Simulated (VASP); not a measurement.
# Si3GeO8 (C2/m) in VASP: a series of runs, part 2 of 2

VASP 6.6.1. Earlier steps stand in the parts before.

**3. Single point, PBE**

This run uses another cell than the first one, of 8.45 Å³/atom.

Contents of INCAR:

```
SYSTEM = Si3GeO8
PREC     = Accurate       ! precision mode
ENCUT    = 600            ! plane-wave cutoff, eV
EDIFF    = 1E-6           ! SCF threshold, eV
ISMEAR   = 0              ! smearing method
SIGMA    = 0.1            ! smearing width, eV
LREAL    = .False.        ! projectors in reciprocal space
LASPH    = .True.         ! aspherical terms in the spheres
NELM     = 120            ! most SCF steps
ALGO     = Normal         ! electronic algorithm
ISIF     = 2              ! what is computed and relaxed
LWAVE    = .False.        ! write WAVECAR
LCHARG   = .False.        ! write CHGCAR
GGA      = PE             ! functional
NBANDS   = 49             ! bands
GGA_COMPAT= .False.
```

Contents of KPOINTS:

```
regular mesh
0
Gamma
  6 4 4
  0 0 0
```

Contents of POSCAR:

```
Si3GeO8
1.0
    4.3005623263      0.0185477041      0.0000000000
    0.0185477041      4.2899462883      2.7470766623
   -0.0185477041     -4.2899462883      2.7470766623
Si Ge O
3 1 8
Direct
    0.5000000000      0.0000000000      0.5000000000
    0.5000000000      0.5000000000      0.0000000000
    0.0000000000      0.0000000000      0.0000000000
    0.0000000000      0.5000000000      0.5000000000
    0.6773106250      0.3456055296      0.6543944704
    0.6981106846      0.8438248829      0.1561751171
    0.8027254528      0.3366097057      0.1387840318
    0.8027254528      0.8612159682      0.6633902943
    0.3018893154      0.1561751171      0.8438248829
    0.3226893750      0.6543944704      0.3456055296
    0.1972745472      0.1387840318      0.3366097057
    0.1972745472      0.6633902943      0.8612159682
```

Potentials or basis: VASP PAW PBE potentials, release 64 (Si, Ge_d, O).

The run is started by

```sh
cat potpaw_PBE.64/Si/POTCAR potpaw_PBE.64/Ge_d/POTCAR potpaw_PBE.64/O/POTCAR > POTCAR
mpirun -np 1 vasp_std > vasp.out
```

OUTCAR:

```text
SYSTEM = Si3GeO8
   PREC = Accurate
   ENCUT = 600
   EDIFF = 1E-6
   ISMEAR = 0
   LREAL = .False.
   LASPH = .True.
   NELM = 120
   ISIF = 2
   GGA = PE

 ion  position               nearest neighbor table
   1  0.500  0.000  0.500-   5 1.78  10 1.78   9 1.81   6 1.81   8 1.83  11 1.83   2 2.75   2 2.75

   2  0.500  0.500  0.000-   5 1.78  10 1.78   9 1.81   6 1.81   7 1.83  12 1.83   1 2.75   1 2.75

   3  0.000  0.000  0.000-   7 1.77   8 1.77  11 1.77  12 1.77   6 1.87   9 1.87   4 2.75   4 2.75

   4  0.000  0.500  0.500-   7 1.87   8 1.87  11 1.87  12 1.87   5 1.93  10 1.93   3 2.75   3 2.75

   5  0.677  0.346  0.654-   1 1.78   2 1.78   4 1.93
   6  0.698  0.844  0.156-   1 1.81   2 1.81   3 1.87
   7  0.803  0.337  0.139-   3 1.77   2 1.83   4 1.87
   8  0.803  0.861  0.663-   3 1.77   1 1.83   4 1.87
   9  0.302  0.156  0.844-   1 1.81   2 1.81   3 1.87
  10  0.323  0.654  0.346-   1 1.78   2 1.78   4 1.93
  11  0.197  0.139  0.337-   3 1.77   1 1.83   4 1.87
  12  0.197  0.663  0.861-   3 1.77   2 1.83   4 1.87

  LATTYP: Found a base centered monoclinic cell.
 ALAT       =     8.5799727677
 B/A-ratio  =     0.6403462427
 C/A-ratio  =     0.5012372929
 COS(beta)  =    -0.0086362228

  Lattice vectors:

 A1 = (  -0.0185477041,  -4.2899462883,   2.7470766623)
 A2 = (  -0.0185477041,  -4.2899462883,  -2.7470766623)
 A3 = (   4.3005623263,   0.0185477041,   0.0000000000)

Analysis of symmetry for initial positions (statically):
=====================================================================
 Subroutine PRICEL returns:
 Original cell was already a primitive cell.

 Routine SETGRP: Setting up the symmetry group for a
 base centered monoclinic supercell.

 Subroutine GETGRP returns: Found  4 space group operations
 (whereof  4 operations were pure point group operations)
 out of a pool of  4 trial point group operations.

The static configuration has the point symmetry C_2h.

Analysis of symmetry for dynamics (positions and initial velocities):
[... 161 lines left out ...]
   LRPA    =     F    only Hartree local field effects (RPA)
 non-spin polarized calculation
 Gauss-broadening in eV      SIGMA  =   0.10
  energy-cutoff  :      600.00
  volume of cell :      101.36
 maximum number of plane-waves:      3408
 NGX is ok and might be reduce to    36
   NGX = 17   NGY = 21   NGZ = 21

 number of electron      74.0000001 magnetization

 Free energy of the ion-electron system (eV)
  ---------------------------------------------------
  ext. energy  EPLUGINS =         0.00000000
  ---------------------------------------------------
  free energy    TOTEN  =       -88.53862960 eV

  energy without entropy =      -88.53862960  energy(sigma->0) =      -88.53862960

 E-fermi :   7.6370     XC(G=0): -12.0571

 val. band max:        7.1030274019   @ k =   0.0000   0.0000   0.0000
 cond. band min:      10.6645077564   @ k =   0.0000   0.0000   0.0000
 fundamental gap:      3.5614803545
 Fermi energy:         7.6369767364

 k-point     1 :       0.0000    0.0000    0.0000
  band No.  band energies     occupation
      1     -17.5100      2.00000
      2     -17.5023      2.00000
      3     -17.2668      2.00000
      4     -17.2466      2.00000
      5     -17.2345      2.00000
      6     -14.7353      2.00000
[... 1237 lines left out ...]
     48      19.1586      0.00000
     49      19.4217      0.00000

 [... further k-points ...]

------------------------ aborting loop because EDIFF is reached ----------------------------------------

  FORCE on cell =-STRESS in cart. coord.  units (eV):
  Direction    XX          YY          ZZ          XY          YZ          ZX
  --------------------------------------------------------------------------------------
  -------------------------------------------------------------------------------------
  Total       -0.2224852     -0.2559293      0.0499015      0.0040483      0.0000000      0.0000000
  in kB       -3.5167528     -4.0453937      0.7887770      0.0639897      0.0000000      0.0000000
  external PRESSURE =      -2.2577898 kB  Pullay stress =       0.0000000 kB

 VOLUME and BASIS-vectors are now :
 -----------------------------------------------------------------------------
  energy-cutoff  :      600.00
  volume of cell :      101.36
      direct lattice vectors                 reciprocal lattice vectors
     4.300562326  0.018547704  0.000000000     0.232532067 -0.001005359  0.000000000
     0.018547704  4.289946288  2.747076662    -0.000502679  0.116553749  0.182011666
    -0.018547704 -4.289946288  2.747076662     0.000502679 -0.116553749  0.182011666

 POSITION                                       TOTAL-FORCE (eV/Angst)
 -----------------------------------------------------------------------------------
      2.14101     -2.13570      1.37354         0.000000      0.000000     -0.000000
      2.15956      2.15425      1.37354         0.000000      0.000000      0.000000
      0.00000      0.00000      0.00000         0.000000      0.000000      0.000000
      0.00000      0.00000      2.74708         0.000000      0.000000      0.000000
      2.90709     -1.31213      2.74708         0.005467      0.004528      0.000000
      3.01502      2.96293      2.74708         0.010882      0.013083      0.000000
      3.45584      0.86355      1.30594        -0.009572      0.009104      0.004045
      3.45584      0.86355      4.18821        -0.009572      0.009104     -0.004045
      1.28554     -2.94438      2.74708        -0.010882     -0.013083      0.000000
      1.39347      1.33067      2.74708        -0.005467     -0.004528      0.000000
      0.84472     -0.84500      1.30594         0.009572     -0.009104      0.004045
      0.84472     -0.84500      4.18821         0.009572     -0.009104     -0.004045
 -----------------------------------------------------------------------------------
    total drift:                                0.000000     -0.000000      0.000000

  FREE ENERGIE OF THE ION-ELECTRON SYSTEM (eV)
  ---------------------------------------------------
  free  energy   TOTEN  =       -88.5386295970 eV

  energy  without entropy=      -88.5386295970  energy(sigma->0) =      -88.53862960
```

stdout:

```text
POSCAR found type information on POSCAR SiGeO
 POSCAR found :  3 types and      12 ions
 scaLAPACK will be used
 LDA part: xc-table for (Slater+PW92), standard interpolation
 POSCAR, INCAR and KPOINTS ok, starting setup
 FFT: planning ... GRIDC
 FFT: planning ... GRID_SOFT
 FFT: planning ... GRID
 WAVECAR not read
 entering main loop
```

Run time: 4.8 min. Hardware: 1 thread of Oxide Virtual Turin-like, shared host; peak memory 0.3 GiB.

Results:

```yaml
Free_energy: -88.5386 eV
Pressure: -0.2 GPa
Largest_force: 0.017 eV/Å
Band_gap_on_the_k_mesh: 3.56 eV
```

Forces in eV/Å, atoms in the order of the input:
```
Si   0.000  0.000  0.000
Si   0.000  0.000  0.000
Si   0.000  0.000  0.000
Ge   0.000  0.000  0.000
O    0.005  0.005  0.000
O    0.011  0.013  0.000
O   -0.010  0.009  0.004
O   -0.010  0.009 -0.004
O   -0.011 -0.013  0.000
O   -0.005 -0.005  0.000
O    0.010 -0.009  0.004
O    0.010 -0.009 -0.004
```

A k mesh can miss the band edges.

**4. Single point, PBE**

This run uses another cell than the first one, of 8.45 Å³/atom.

Contents of INCAR:

```
PREC = Accurate
ENCUT = 600
EDIFF = 1E-6
ISMEAR = 0
SIGMA = 0.02
LREAL = F
LASPH = T
NELM = 120
ALGO = Normal
ISIF = 2
LWAVE = F
LCHARG = F
GGA = PE
NBANDS = 49
GGA_COMPAT = F
```

Contents of KPOINTS:

```
Automatic mesh
0
Gamma
  6 6 6
```

Contents of POSCAR:

```
Si3GeO8
1.0
    4.3014822398      0.0185374021      0.0000000000
    0.0185422046      4.2897585832      2.7468690841
   -0.0185422046     -4.2897585832      2.7468690841
Si Ge O
3 1 8
Direct
    0.5000000000      0.0000000000      0.5000000000
    0.5000000000      0.5000000000      0.0000000000
    0.0000000000      0.0000000000      0.0000000000
    0.0000000000      0.5000000000      0.5000000000
    0.6772291448      0.3456091705      0.6543908295
    0.6980434288      0.8438647964      0.1561352036
    0.8028020842      0.3366253710      0.1387799354
    0.8028020842      0.8612200646      0.6633746290
    0.3019565712      0.1561352036      0.8438647964
    0.3227708552      0.6543908295      0.3456091705
    0.1971979158      0.1387799354      0.3366253710
    0.1971979158      0.6633746290      0.8612200646
```

The run is started by

```sh
cat potpaw_PBE.64/Si/POTCAR potpaw_PBE.64/Ge_d/POTCAR potpaw_PBE.64/O/POTCAR > POTCAR
mpirun -np 1 vasp_std > vasp.out
```

It took 9.3 min on 1 thread of Oxide Virtual Turin-like, shared host; peak memory 0.42 GiB.

It converged, with:

| Quantity | Value |
| --- | --- |
| Free energy | -88.5388 eV |
| Pressure | -0.2 GPa |
| Largest force | 0.018 eV/Å |
| Band gap on the k mesh | 3.56 eV |

Forces on the atoms (eV/Å):
```
Si   0.000  0.000  0.000
Si   0.000  0.000  0.000
Si   0.000  0.000  0.000
Ge   0.000  0.000  0.000
O    0.008  0.007  0.000
O    0.011  0.011  0.000
O   -0.012  0.012  0.004
O   -0.012  0.012 -0.004
O   -0.011 -0.011  0.000
O   -0.008 -0.007  0.000
O    0.012 -0.012  0.004
O    0.012 -0.012 -0.004
```

Stress tensor (GPa, compression positive):
```
-0.40  0.00  0.00
 0.00 -0.40  0.00
 0.00  0.00  0.10
```

Levels at points of the mesh, in eV from the valence-band top:
| k point | band 33 | band 34 | band 35 | band 36 | band 37 | band 38 | band 39 | band 40 | band 41 | band 42 |
| --- | --- | --- | --- | --- | --- | --- | --- | --- | --- | --- |
| (0.00, 0.00, 0.00) | -1.63 | -1.55 | -0.86 | -0.84 | 0.00 | 3.56 | 5.90 | 7.66 | 7.74 | 8.01 |
| (0.50, 0.00, 0.00) | -1.61 | -1.52 | -1.34 | -0.97 | -0.93 | 4.49 | 6.53 | 6.82 | 7.13 | 8.19 |
| (0.00, 0.50, 0.00) | -1.63 | -1.46 | -1.35 | -0.88 | -0.65 | 5.25 | 6.97 | 8.60 | 9.32 | 9.49 |
| (0.50, 0.50, 0.00) | -2.07 | -1.39 | -1.35 | -1.22 | -1.08 | 5.33 | 7.58 | 7.78 | 7.81 | 9.92 |
| (0.00, 0.50, 0.50) | -2.39 | -2.35 | -2.10 | -0.97 | -0.96 | 5.02 | 6.82 | 8.05 | 8.13 | 8.50 |
| (0.50, 0.50, 0.50) | -2.05 | -1.83 | -1.71 | -1.64 | -1.54 | 4.83 | 6.67 | 8.21 | 8.46 | 8.85 |

**5. The runs side by side**

| cell | k mesh | smearing | gap on the mesh (eV) | pressure (GPa) | largest force (eV/Å) |
| --- | --- | --- | --- | --- | --- |
| a = 4.214, b = 5.030, c = 5.030 Å, angles 113.8, 90.0, 90.0°, 12 atoms, atomic positions A | 4 × 4 × 4 | gaussian 0.1 eV | 4.48 | 11.5 | 2.59 |
| a = 4.301, b = 5.094, c = 5.094 Å, angles 114.7, 90.4, 89.6°, 12 atoms, atomic positions B | 6 × 4 × 4 | gaussian 0.1 eV | 3.56 | -0.2 | 0.02 |
| a = 4.302, b = 5.094, c = 5.094 Å, angles 114.7, 90.4, 89.6°, 12 atoms, atomic positions B | 6 × 6 × 6 | gaussian 0.02 eV | 3.56 | -0.2 | 0.02 |

Alike in all rows: task single point; level PBE; potentials or basis VASP PAW PBE potentials, release 64 (Si, Ge_d, O); no spin polarisation; cutoff (eV) 600.

Caveats: the cell stands under pressure (at least some runs); forces of over 1 eV/Å act on the atoms, so gaps and moduli don't describe the material at rest (at least some runs).

Absolute energies hang on the potentials; compare differences alone.
